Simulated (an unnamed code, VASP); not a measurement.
NaH in VASP and in the unnamed code

```
CELL_PARAMETERS angstrom
0.00000 2.47211 2.47211
2.47211 0.00000 2.47211
2.47211 2.47211 0.00000
ATOMIC_POSITIONS crystal
Na 0.00000 0.00000 0.00000
H 0.50000 0.50000 0.50000
```

Change from the starting cell: functional r2scan, volume scaled by 1.04, PAW files.

Alike in both runs: task electric field gradients; functional r2SCAN; k mesh 9 × 9 × 9; occupations fermi-dirac, width 0.03 eV; no spin polarisation.

```csv
,VASP,unnamed code
version,VASP 6.6.1,unnamed code
potentials or method,"VASP PAW PBE potentials, release 64 (Na_pv, H)","PAW with the unnamed code's default frozen-core files, scalar-relativistic"
plane-wave cutoff (eV),440,500
valence electrons in the cell,8,10
```

|  | VASP | unnamed code | unnamed code less VASP |
| --- | --- | --- | --- |
| gap on the k mesh at the Fermi level (eV) | 4.53 | 4.53 | -0.007 |
| pressure (GPa) | -2.3 | -1.9 | +0.42 |

VASP's potentials were made for PBE, not for r2SCAN. VASP's potentials hold 8 valence electrons a cell and the unnamed code's 10, so a difference there can come from the potentials and not from the codes.

Run times:

|  | VASP | unnamed code |
| --- | --- | --- |
| wall time | not given | 2.3 s |
| run on | 1 core | 1 thread |
| processor | Intel Xeon Platinum 8259CL (Skylake/Cascade Lake) | Intel Xeon Platinum 8488C (Sapphire Rapids) |
| launch command | `mpirun -np 1 vasp_std > vasp.out` | `dft run input.yaml --threads 1 --pin off --max-ram 2048MiB --backend cpu --events-out ev --progress --plain --runs-dir out` |

Each run was timed once on a shared host, so it is rough. A run may also have computed things that aren't shown. The unnamed code was a development build.
